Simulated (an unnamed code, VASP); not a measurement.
Given: the input of a run of the unnamed code on TePt.

input.yaml

```yaml
crystal:
  lattice:
    - [2.0076423551, 1.1591128541, 6.7486887082]
    - [-2.0076423551, 1.1591128541, 6.7486887082]
    - [0.0, -2.3182257083, 6.7486887082]
  atoms:
    - { symbol: Pt, position: [0.1296666667, 0.1296666667, 0.1296666667] }
    - { symbol: Pt, position: [0.8703333333, 0.8703333333, 0.8703333333] }
    - { symbol: Te, position: [0.402, 0.402, 0.402] }
    - { symbol: Te, position: [0.598, 0.598, 0.598] }
kpoints:
  mp_grid: { grid: [8, 8, 8] }
scf:
  occupations: { method: fermi_dirac, width: 0.05 }
hamiltonian:
  xc: pbesol
  pseudopotentials: { kind: all_electron, lapw: { basis_error: 0.001 } }
output:
  forces: true
  stress: true
  eigenvalues: true
```

Potentials or basis: all-electron LAPW, scalar-relativistic.

The run is started by

```bash
$ dft run input.yaml --threads 2 --pin off --max-ram 8192MiB --backend cpu --events-out ev --progress --plain --runs-dir out
```

Set up the same calculation for VASP 6.6.1. Potentials there: VASP PAW PBE potentials, release 64 (Pt, Te).

As run (the cutoff follows the program's own potentials):

File INCAR:

```
SYSTEM = TePt
ALGO = Normal ; EDIFF = 1E-6
ENCUT = 520 ; GGA = PS
ISIF = 2 ; ISMEAR = -1
LASPH = .True. ; LCHARG = .False.
LREAL = .False. ; LWAVE = .False.
NBANDS = 24 ; NELM = 60
PREC = Accurate ; SIGMA = 0.05
```

Contents of KPOINTS:

```
k-points
0
Gamma
  8 8 8
  0 0 0
```

Contents of POSCAR:

```
TePt
1.0
    2.0076423551      1.1591128541      6.7486887082
   -2.0076423551      1.1591128541      6.7486887082
    0.0000000000     -2.3182257083      6.7486887082
Pt Te
2 2
Direct
    0.1296666667      0.1296666667      0.1296666667
    0.8703333333      0.8703333333      0.8703333333
    0.4020000000      0.4020000000      0.4020000000
    0.5980000000      0.5980000000      0.5980000000
```

Potentials or basis: VASP PAW PBE potentials, release 64 (Pt, Te).

Run with:

```bash
$ cat potpaw_PBE.64/Pt/POTCAR potpaw_PBE.64/Te/POTCAR > POTCAR
$ mpirun -np 1 vasp_std > vasp.out
```

Both were run:

|  | VASP | unnamed code | unnamed code less VASP |
| --- | --- | --- | --- |
| gap on the k mesh at the Fermi level (eV) | none | none | - |
| pressure (GPa) | -5.1 | -4.9 | +0.14 |
| traceless stress, the component that is largest in VASP (GPa) | 0.69 | 0.66 | -0.030 |
| rms of the force components (eV/Å) | 0.165 | 0.163 | -0.0022 |

VASP's potentials were made for PBE, not for PBEsol. Atom by atom the forces differ by 0.003 eV/Å (rms over components). A gap of «none» marks a metal or a gap that the smearing closes. The unnamed code ran all-electron here, and VASP with PAW potentials.

Neither program's run includes spin-orbit coupling.

Time and hardware:

|  | unnamed code | VASP |
| --- | --- | --- |
| wall time | 70 s | not given |
| run on | 2 threads | 1 core |
| processor | Arm Neoverse V2 | Intel Xeon Platinum 8488C (Sapphire Rapids) |
| launch command | `dft run input.yaml --threads 2 --pin off --max-ram 8192MiB --backend cpu --events-out ev --progress --plain --runs-dir out` | `mpirun -np 1 vasp_std > vasp.out` |

Each run was timed once on a host shared with other jobs, which can slow it. A time includes anything else that the run computed. The unnamed code was a development build.
